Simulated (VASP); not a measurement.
Here is a VASP 6.6.1 calculation.

Contents of INCAR:

```
SYSTEM = B3Cl2
  PREC = Accurate
  ENCUT = 500
  EDIFF = 1E-6
  ISMEAR = 0
  SIGMA = 0.1
  LREAL = .FALSE.
  LASPH = .TRUE.
  NELM = 120
  ALGO = Normal
  ISIF = 2
  LWAVE = .FALSE.
  LCHARG = .FALSE.
  GGA = PE
  NBANDS = 20
  GGA_COMPAT = .FALSE.
```

KPOINTS

```
regular mesh
0
G
  6 6 6
  0 0 0
```

POSCAR

```
B3Cl2
1.0
    1.5165802118      0.8755979935      9.6649378802
   -1.5165802118      0.8755979935      9.6649378802
    0.0000000000     -1.7511959871      9.6649378802
B Cl
3 2
Direct
    0.0000000000      0.0000000000      0.0000000000
    0.1666971098      0.1666971098      0.1666971098
    0.8333028902      0.8333028902      0.8333028902
    0.3777915235      0.3777915235      0.3777915235
    0.6222084765      0.6222084765      0.6222084765
```

Potentials or basis: VASP PAW PBE potentials, release 64 (B, Cl).

Command:

```bash
$ cat potpaw_PBE.64/B/POTCAR potpaw_PBE.64/Cl/POTCAR > POTCAR
$ mpirun -np 1 vasp_std > vasp.out
```

(1) What does it give for the pressure?

(2) Estimate the band gap on the k mesh.

Answers

(1) -0.1 GPa.

(2) zero (an odd number of electrons rules out a gap without spin polarisation).

Caveat: the k points lie up to 0.40 Å⁻¹ apart, too coarse for converged energies and pressures of a metal; an odd number of electrons without spin polarisation forces a metal; a magnetic or distorted state may lie lower.

Time and hardware: the PBE single point behind this (5 atoms in its input) took 15 min of wall time on one MPI rank of Intel Xeon 8481C. The host was shared with other jobs.
